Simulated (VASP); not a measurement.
# AcS (P-6m2) in VASP: notebook

AcS is run at these levels: PBEsol; tasks: single point.

Program: VASP 6.6.1. These are calculated values, not measurements. Logs are shortened: lines on timing, memory, paths and dates and some standing lists are left out, and cuts for length are marked.

## 1. The cell of the first run

Symmetry: P-6m2, No. 187, hexagonal system. Conventional cell: a = 4.116 Å, b = 4.116 Å, c = 4.017 Å, α = 90.00°, β = 90.00°, γ = 120.00°. Ac (site symmetry -6m2) has 6 S at 3.11 Å and 8 Ac at 4.02 to 4.12 Å within 4.2 Å. S (site symmetry -6m2) has 6 Ac at 3.11 Å and 8 S at 4.02 to 4.12 Å within 4.2 Å.

## 2. Single point, PBEsol

INCAR

```
SYSTEM = AcS
ALGO = Normal
EDIFF = 1E-6
ENCUT = 520
GGA = PS
ISIF = 2
ISMEAR = 0
LASPH = .True.
LCHARG = .True.
LELF = .True.
LREAL = .False.
LVHAR = .True.
LWAVE = .False.
NBANDS = 16
NELM = 100
PREC = Accurate
SIGMA = 0.05
```

KPOINTS

```
k-points
0
Gamma
  6 6 6
  0 0 0
```

POSCAR

```
AcS
1.0
    4.1162208688      0.0000000000      0.0000000000
   -2.0581104344      3.5647518400      0.0000000000
    0.0000000000      0.0000000000      4.0172276334
Ac S
1 1
Direct
    0.0000000000      0.0000000000      0.0000000000
    0.6666666667      0.3333333333      0.5000000000
```

Potentials or basis: VASP PAW PBE potentials, release 64 (Ac, S).

The run is started by

```bash
cat potpaw_PBE.64/Ac/POTCAR potpaw_PBE.64/S/POTCAR > POTCAR
mpirun -np 1 vasp_std > vasp.out
```

OUTCAR:

```text
SYSTEM = AcS
   EDIFF = 1E-6
   ENCUT = 520
   GGA = PS
   ISIF = 2
   ISMEAR = 0
   LASPH = .True.
   LREAL = .False.
   NELM = 100
   PREC = Accurate

 ion  position               nearest neighbor table
   1  0.000  0.000  0.000-   2 3.11   2 3.11   2 3.11   2 3.11   2 3.11   2 3.11
   2  0.667  0.333  0.500-   1 3.11   1 3.11   1 3.11   1 3.11   1 3.11   1 3.11

  LATTYP: Found a hexagonal cell.
 ALAT       =     4.1162208688
 C/A-ratio  =     0.9759504559

  Lattice vectors:

 A1 = (   4.1162208688,   0.0000000000,   0.0000000000)
 A2 = (  -2.0581104344,   3.5647518400,   0.0000000000)
 A3 = (   0.0000000000,   0.0000000000,   4.0172276334)

Analysis of symmetry for initial positions (statically):
=====================================================================
 Subroutine PRICEL returns:
 Original cell was already a primitive cell.

 Routine SETGRP: Setting up the symmetry group for a
 hexagonal supercell.

 Subroutine GETGRP returns: Found 12 space group operations
 (whereof 12 operations were pure point group operations)
 out of a pool of 24 trial point group operations.

The static configuration has the point symmetry D_3h.

Analysis of symmetry for dynamics (positions and initial velocities):
=====================================================================
 Subroutine PRICEL returns:
 Original cell was already a primitive cell.

 Routine SETGRP: Setting up the symmetry group for a
 hexagonal supercell.

 Subroutine GETGRP returns: Found 12 space group operations
 (whereof 12 operations were pure point group operations)
 out of a pool of 24 trial point group operations.

The dynamic configuration has the point symmetry D_3h.

 Subroutine INISYM returns: Found 12 space group operations
 (whereof 12 operations are pure point group operations),
 and found     1 'primitive' translations

----------------------------------------------------------------------------------------

                                     Primitive cell

  volume of cell :      58.9460

  direct lattice vectors                    reciprocal lattice vectors
     4.116220869  0.000000000  0.000000000     0.242941288  0.140262218  0.000000000
    -2.058110434  3.564751840  0.000000000     0.000000000  0.280524436  0.000000000
     0.000000000  0.000000000  4.017227633     0.000000000  0.000000000  0.248927890

  length of vectors
     4.116220869  4.116220869  4.017227633     0.280524436  0.280524436  0.248927890

  position of ions in fractional coordinates (direct lattice)
     0.000000000  0.000000000  0.000000000
     0.666666667  0.333333333  0.500000000

  ion indices of the primitive-cell ions
   primitive index   ion index
                 1           1
                 2           2

----------------------------------------------------------------------------------------

 KPOINTS: k-points

Automatic generation of k-mesh.
 Grid dimensions read from file:
 generate k-points for:    6    6    6

 Generating k-lattice:

  Cartesian coordinates                     Fractional coordinates (reciprocal lattice)
     0.040490215  0.023377036  0.000000000     0.166666667  0.000000000  0.000000000
     0.000000000  0.046754073  0.000000000     0.000000000  0.166666667  0.000000000
     0.000000000  0.000000000  0.041487982     0.000000000  0.000000000  0.166666667

  Length of vectors
     0.046754073  0.046754073  0.041487982

  Shift w.r.t. Gamma in fractional coordinates (k-lattice)
     0.000000000  0.000000000  0.000000000

 Subroutine IBZKPT returns following result:
 ===========================================

 Found     28 irreducible k-points:

 Following reciprocal coordinates:
            Coordinates               Weight
  0.000000  0.000000  0.000000      1.000000
  0.166667  0.000000  0.000000      6.000000
  0.333333 -0.000000  0.000000      6.000000
  0.500000 -0.000000  0.000000      3.000000
  0.166667  0.166667  0.000000      6.000000
  0.333333  0.166667  0.000000     12.000000
[... 16 lines left out ...]
  0.166667  0.000000  0.500000      6.000000
  0.333333 -0.000000  0.500000      6.000000
 [... further k-points ...]
   k-points           NKPTS =     28   k-points in BZ     NKDIM =     28   number of bands    NBANDS=     16
   number of dos      NEDOS =    301   number of ions     NIONS =      2
   total plane-waves  NPLWV =  30720
   dimension x,y,z NGX =    32 NGY =   32 NGZ =   30
   dimension x,y,z NGXF=    64 NGYF=   64 NGZF=   60
   ions per type =               1   1
   NGX,Y,Z   is equivalent  to a cutoff of  12.92, 12.92, 12.41 a.u.
   NGXF,Y,Z  is equivalent  to a cutoff of  25.85, 25.85, 24.83 a.u.
 SYSTEM =  AcS
   PREC   = accura    normal or accurate (medium, high low for compatibility)
   ISTART =      0    job   : 0-new  1-cont  2-samecut
   ICHARG =      2    charge: 1-file 2-atom 10-const
   ISPIN  =      1    spin polarized calculation?
   LNONCOLLINEAR =      F non collinear calculations
   LSORBIT =      F    spin-orbit coupling
   LASPH  =      T    aspherical Exc in radial PAW
   ENCUT  =  520.0 eV  38.22 Ry    6.18 a.u.   7.65  7.65  7.47*2*pi/ulx,y,z
   NELM   =    100;   NELMIN=  2; NELMDL= -5     # of ELM steps
   EDIFF  = 0.1E-05   stopping-criterion for ELM
   LREAL  =      F    real-space projection
   EDIFFG = 0.1E-04   stopping-criterion for IOM
   NSW    =      0    number of steps for IOM
   IBRION =     -1    ionic relax: 0-MD 1-quasi-New 2-CG
   NFREE  =      0    steps in history (QN), initial steepest desc. (CG)
   ISIF   =      2    stress and relaxation
   ISYM   =      2    0-nonsym 1-usesym 2-fastsym
   POTIM  = 0.5000    time-step for ionic-motion
   TEBEG  =    0.0;   TEEND  =   0.0 temperature during run
   PSTRESS=    0.0 pullay stress
   NELECT =      17.0000    total number of electrons
   NUPDOWN=      -1.0000    fix difference up-down
   EMIN   =  10.00;   EMAX   =-10.00  energy-range for DOS
[... 5 lines left out ...]
     AMIX     =   0.40;   BMIX     =  1.00
     AMIX_MAG =   1.60;   BMIX_MAG =  1.00
  volume/ion in A,a.u.               =      29.47       198.89
  Fermi-wavevector in a.u.,A,eV,Ry     =   1.081616  2.043957 15.917355  1.169893
  Thomas-Fermi vector in A             =   2.217637
   LORBIT       =      0    0 simple, 1 ext, 2 COOP (PROOUT), +10 PAW based schemes
   GGA     = PS    functional components
   LHFCALC =     F    Hartree Fock is set to
   AEXX    =    0.0000 exact exchange contribution
   IVDW    =     0    specifies the selected vdW correction
   LEPSILON=     F    determine dielectric tensor
   LRPA    =     F    only Hartree local field effects (RPA)
 non-spin polarized calculation
 Gauss-broadening in eV      SIGMA  =   0.05
  energy-cutoff  :      520.00
  volume of cell :       58.95
 maximum number of plane-waves:      1611
 NGX is ok and might be reduce to    32
   NGX = 15   NGY = 15   NGZ = 15

 number of electron      17.0000000 magnetization

 Free energy of the ion-electron system (eV)
  ---------------------------------------------------
  ext. energy  EPLUGINS =         0.00000000
  ---------------------------------------------------
  free energy    TOTEN  =       -12.53907621 eV

  energy without entropy =      -12.53177611  energy(sigma->0) =      -12.53542616

 E-fermi :   6.9953     XC(G=0):  -9.9408

 val. band max:        6.9924493193   @ k =   0.1667   0.0000   0.3333
 cond. band min:       7.0111827208   @ k =   0.3333  -0.0000   0.3333
 fundamental gap:      0.0187334015
 Fermi energy:         6.9953376723

 k-point     1 :       0.0000    0.0000    0.0000
  band No.  band energies     occupation
      1     -28.6748      2.00000
      2      -8.2332      2.00000
      3      -8.1491      2.00000
      4      -8.1491      2.00000
      5      -6.6508      2.00000
      6       3.5971      2.00000
[... 8 lines left out ...]
     15      10.8213      0.00000
     16      11.9024      0.00000

 k-point     2 :       0.1667    0.0000    0.0000
  band No.  band energies     occupation
      1     -28.6633      2.00000
      2      -8.6065      2.00000
      3      -8.2059      2.00000
      4      -8.1922      2.00000
      5      -6.2289      2.00000
      6       2.9236      2.00000
[... 8 lines left out ...]
     15      11.4314      0.00000
     16      11.9500      0.00000

 k-point     3 :       0.3333   -0.0000    0.0000
  band No.  band energies     occupation
      1     -28.6401      2.00000
      2      -9.2149      2.00000
      3      -8.3160      2.00000
      4      -8.1081      2.00000
      5      -5.6855      2.00000
      6       2.1316      2.00000
[... 8 lines left out ...]
     15      11.7500      0.00000
     16      12.3375      0.00000

 k-point     4 :       0.5000   -0.0000    0.0000
  band No.  band energies     occupation
      1     -28.6285      2.00000
      2      -9.4562      2.00000
      3      -8.3694      2.00000
      4      -8.0649      2.00000
      5      -5.4738      2.00000
      6       1.8531      2.00000
[... 8 lines left out ...]
     15      11.7732      0.00000
     16      12.0657      0.00000
[... 324 lines left out ...]
 k-point    22 :       0.0000    0.0000    0.5000
  band No.  band energies     occupation
      1     -28.6423      2.00000
      2      -9.6167      2.00000
      3      -8.0564      2.00000
      4      -8.0564      2.00000
      5      -4.9879      2.00000
      6       1.2378      2.00000
[... 8 lines left out ...]
     15      11.2172      0.00000
     16      11.6091      0.00000

 k-point    23 :       0.1667    0.0000    0.5000
  band No.  band energies     occupation
      1     -28.6314      2.00000
      2      -9.4741      2.00000
      3      -8.2995      2.00000
      4      -8.1062      2.00000
      5      -5.2418      2.00000
      6       1.6759      2.00000
[... 8 lines left out ...]
     15      11.6964      0.00000
     16      12.3910      0.00000

 k-point    24 :       0.3333   -0.0000    0.5000
  band No.  band energies     occupation
      1     -28.6094      2.00000
      2      -9.1345      2.00000
      3      -8.7355      2.00000
      4      -8.2032      2.00000
      5      -5.7927      2.00000
      6       2.3244      2.00000
[... 8 lines left out ...]
     15      12.0015      0.00000
     16      12.4651      0.00000

 [... further k-points ...]

------------------------ aborting loop because EDIFF is reached ----------------------------------------

  FORCE on cell =-STRESS in cart. coord.  units (eV):
  Direction    XX          YY          ZZ          XY          YZ          ZX
  --------------------------------------------------------------------------------------
  -------------------------------------------------------------------------------------
  Total       -1.2472220     -1.2472220     -1.5826087      0.0000000      0.0000000     -0.0000000
  in kB      -33.9000188    -33.9000188    -43.0159696      0.0000000      0.0000000     -0.0000000
  external PRESSURE =     -36.9386691 kB  Pullay stress =       0.0000000 kB

 VOLUME and BASIS-vectors are now :
 -----------------------------------------------------------------------------
  energy-cutoff  :      520.00
  volume of cell :       58.95
      direct lattice vectors                 reciprocal lattice vectors
     4.116220869  0.000000000  0.000000000     0.242941288  0.140262218  0.000000000
    -2.058110434  3.564751840  0.000000000     0.000000000  0.280524436  0.000000000
     0.000000000  0.000000000  4.017227633     0.000000000  0.000000000  0.248927890

 POSITION                                       TOTAL-FORCE (eV/Angst)
 -----------------------------------------------------------------------------------
      0.00000      0.00000      0.00000        -0.000000      0.000000      0.000000
      2.05811      1.18825      2.00861         0.000000      0.000000      0.000000
 -----------------------------------------------------------------------------------
    total drift:                               -0.000000      0.000000      0.000000

  FREE ENERGIE OF THE ION-ELECTRON SYSTEM (eV)
  ---------------------------------------------------
  free  energy   TOTEN  =       -12.5390762102 eV

  energy  without entropy=      -12.5317761107  energy(sigma->0) =      -12.53542616
```

Run time: 12 s. Hardware: 1 thread of Intel Xeon 6975P-C (Granite Rapids), shared host; peak memory 0.2 GiB.

Results:

```yaml
Free_energy: -12.5391 eV
Pressure: -3.7 GPa
Band_gap_on_the_k_mesh: zero (an odd number of electrons rules out a gap without spin polarisation)
```

Levels at points of the mesh, in eV from the Fermi level:
```csv
k point,band 6,band 7,band 8,band 9,band 10,band 11
"(0.00, 0.00, 0.00)",-3.40,-3.40,-2.86,-1.49,-0.01,2.65
"(0.50, 0.00, 0.00)",-5.14,-3.88,-3.02,-1.01,2.90,3.05
"(0.00, 0.00, 0.50)",-5.76,-3.37,-3.37,1.13,1.13,1.31
"(0.50, 0.00, 0.50)",-4.49,-4.04,-4.03,0.66,2.25,3.95
```

Caveat: the cell stands under tension; the PAW data sets were made with another functional, which shifts forces and pressure a little; spin-orbit coupling is left out, which moves the levels of the heavy elements; an odd number of electrons without spin polarisation forces a metal; a magnetic or distorted state may lie lower.

## 3. Single point, PBEsol

INCAR

```
SYSTEM = AcS
PREC     = Accurate       ! precision mode
ENCUT    = 520            ! plane-wave cutoff, eV
EDIFF    = 1E-6           ! SCF threshold, eV
ISMEAR   = 0              ! smearing method
SIGMA    = 0.05           ! smearing width, eV
LREAL    = .FALSE.        ! projectors in reciprocal space
LASPH    = .TRUE.         ! aspherical terms in the spheres
NELM     = 100            ! most SCF steps
ALGO     = Normal         ! electronic algorithm
ISIF     = 2              ! what is computed and relaxed
LWAVE    = .FALSE.        ! write WAVECAR
LCHARG   = .TRUE.         ! write CHGCAR
GGA      = PS             ! functional
LELF     = .TRUE.         ! ELF
LVHAR    = .TRUE.       
NBANDS   = 16             ! bands
```

KPOINTS

```
Automatic mesh
0
G
  6 6 6
  0 0 0
```

POSCAR

```
AcS
1.0
    4.1408440881      0.0000000000      0.0000000000
   -2.0704220441      3.5860761734      0.0000000000
    0.0000000000      0.0000000000      3.9695933958
Ac S
1 1
Direct
    0.0000000000      0.0000000000      0.0000000000
    0.6666666667      0.3333333333      0.5000000000
```

Potentials or basis: VASP PAW PBE potentials, release 64 (Ac, S).

The run is started by

```bash
cat potpaw_PBE.64/Ac/POTCAR potpaw_PBE.64/S/POTCAR > POTCAR
mpirun -np 1 vasp_std > vasp.out
```

It took 13 s on 1 thread of Intel Xeon 6975P-C (Granite Rapids), shared host; peak memory 0.2 GiB.

It converged, with:

```yaml
Free_energy: -12.5405 eV
Pressure: -3.6 GPa
Band_gap_on_the_k_mesh: zero (an odd number of electrons rules out a gap without spin polarisation)
```

Stress tensor (GPa, compression positive):
```
-3.68  0.00  0.00
 0.00 -3.68  0.00
 0.00  0.00 -3.37
```

Levels at points of the mesh, in eV from the Fermi level:
```csv
k point,band 6,band 7,band 8,band 9,band 10,band 11
"(0.00, 0.00, 0.00)",-3.49,-3.49,-2.84,-1.45,-0.11,2.64
"(0.50, 0.00, 0.00)",-5.16,-3.83,-3.07,-1.02,2.83,3.13
"(0.00, 0.00, 0.50)",-5.79,-3.46,-3.46,1.10,1.10,1.36
"(0.50, 0.00, 0.50)",-4.54,-4.11,-4.05,0.68,2.24,3.92
```

Caveat: the cell stands under tension; the PAW data sets were made with another functional, which shifts forces and pressure a little; spin-orbit coupling is left out, which moves the levels of the heavy elements; an odd number of electrons without spin polarisation forces a metal; a magnetic or distorted state may lie lower.
